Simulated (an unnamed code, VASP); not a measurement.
One calculation of CdSe, two programs

The input INCAR:

```
  ALGO = Normal
  EDIFF = 1E-6
  EDIFFG = -0.005
  ENCUT = 600
  GGA = PE
  IBRION = 2
  ISIF = 3
  ISMEAR = -1
  LASPH = T
  LCHARG = F
  LREAL = F
  LWAVE = F
  NELM = 60
  NSW = 60
  PREC = Accurate
  SIGMA = 0.05
```

The input KPOINTS:

```
k-points
0
Gamma
  12 12 12
```

Contents of POSCAR:

```
CdSe
1.0
    3.1053142479      0.0000000000      0.0000000000
    0.0000000000      3.1053142479      0.0000000000
    0.0000000000      0.0000000000      3.1053142479
Cd Se
1 1
Direct
    0.0000000000      0.0000000000      0.0000000000
    0.5000000000      0.5000000000      0.5000000000
```

Input for the unnamed code:

```yaml
crystal:
  lattice:
    - [3.1053142479, 0.0, 0.0]
    - [0.0, 3.1053142479, 0.0]
    - [0.0, 0.0, 3.1053142479]
  atoms:
    - { symbol: Cd, position: [0.0, 0.0, 0.0] }
    - { symbol: Se, position: [0.5, 0.5, 0.5] }
kpoints:
  mp_grid: { grid: [12, 12, 12] }
scf:
  occupations: { method: fermi_dirac, width: 0.05 }
hamiltonian:
  xc: pbe
  pseudopotentials: { kind: paw }
output:
  forces: true
  stress: true
  write_density: true
  write_potential: true
  elf: true
  volumetric_format: npy
relax:
  f_tol: 0.005
  max_steps: 40
  cell: {}
```

Alike in both runs: task relaxation of cell and atoms; functional PBE; k mesh 12 × 12 × 12; occupations fermi-dirac, width 0.05 eV; no spin polarisation.

|  | VASP | unnamed code |
| --- | --- | --- |
| version | VASP 6.6.1 | unnamed code |
| potentials or method | VASP PAW PBE potentials, release 64 (Cd, Se) | PAW with the unnamed code's default frozen-core files, scalar-relativistic |
| plane-wave cutoff (eV) | 600 | 420 |
| valence electrons in the cell | 18 | 36 |

```tsv
	VASP	unnamed code	unnamed code less VASP
relaxed volume (Å³/atom)	22.57	22.49	-0.081
relaxed length of the cell vector where the two differ most in proportion (Å)	3.560	3.556	-0.0043
```

VASP's potentials hold 18 valence electrons a cell and the unnamed code's 36, so a difference there can come from the potentials and not from the codes.

Noted on VASP's run: the volume moved by over 15 %.

Cost of the runs:

|  | unnamed code | VASP |
| --- | --- | --- |
| wall time | 29 s | not given |
| run on | 1 thread | 1 core |
| processor | Arm Neoverse V2 | Intel Xeon 8259CL |
| launch command | `dft run input.yaml --threads 1 --pin off --max-ram 2048MiB --backend cpu --events-out ev --progress --plain --runs-dir out` | `mpirun -np 1 vasp_std > vasp.out` |

Each run was timed once on a shared host, so it is rough. The unnamed code's time covers its whole relaxation, of 10 steps. The unnamed code was a development build.
